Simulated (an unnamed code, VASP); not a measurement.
# One calculation of InSe, two programs

```
In Se
1.0
     2.00000    1.15470    7.65134
    -2.00000    1.15470    7.65134
     0.00000   -2.30940    7.65134
In Se
2 2
Direct
  0.00000 0.00000 0.00000
  0.11220 0.11220 0.11220
  0.61550 0.61550 0.61550
  0.83000 0.83000 0.83000
```

Change from the starting cell: strain +0.000 along x and y, -0.080 along z, atoms carried along.

Alike in both runs: task single point; functional PBEsol; k mesh 12 × 12 × 12; occupations gaussian, width 0.03 eV; no spin polarisation.

|  | VASP | unnamed code |
| --- | --- | --- |
| version | VASP 6.6.1 | unnamed code |
| potentials or method | VASP PAW PBE potentials, release 64 (In_d, Se) | scalar-relativistic, plane waves, PAW |
| plane-wave cutoff (eV) | 520 | 420 |
| valence electrons in the cell | 38 | 58 |

|  | VASP | unnamed code | unnamed code less VASP |
| --- | --- | --- | --- |
| gap on the k mesh at the Fermi level (eV) | 0.16 | 0.15 | -0.006 |
| least direct gap on the mesh (eV) | 0.16 | 0.15 | -0.006 |
| pressure (GPa) | 5.6 | 5.6 | -0.09 |
| traceless stress, the component that is largest in VASP (GPa) | 4.10 | 4.13 | +0.026 |
| rms of the force components (eV/Å) | 0.396 | 0.396 | +0.0005 |

VASP's potentials were made for PBE, not for PBEsol. Atom by atom the forces differ by 0.013 eV/Å (rms over components). VASP's potentials hold 38 valence electrons a cell and the unnamed code's 58, so a difference there can come from the potentials and not from the codes.

Run times:

- unnamed code: 27 s of wall time on 1 thread of an Intel Xeon 6975P-C (Granite Rapids), started by `dft run input.yaml --threads 1 --pin off --max-ram 2560MiB --backend cpu --events-out ev --progress --plain --runs-dir out`.

Each run was timed once on a host shared with other jobs, which can slow it. A time includes anything else that the run computed. The unnamed code was a development build.
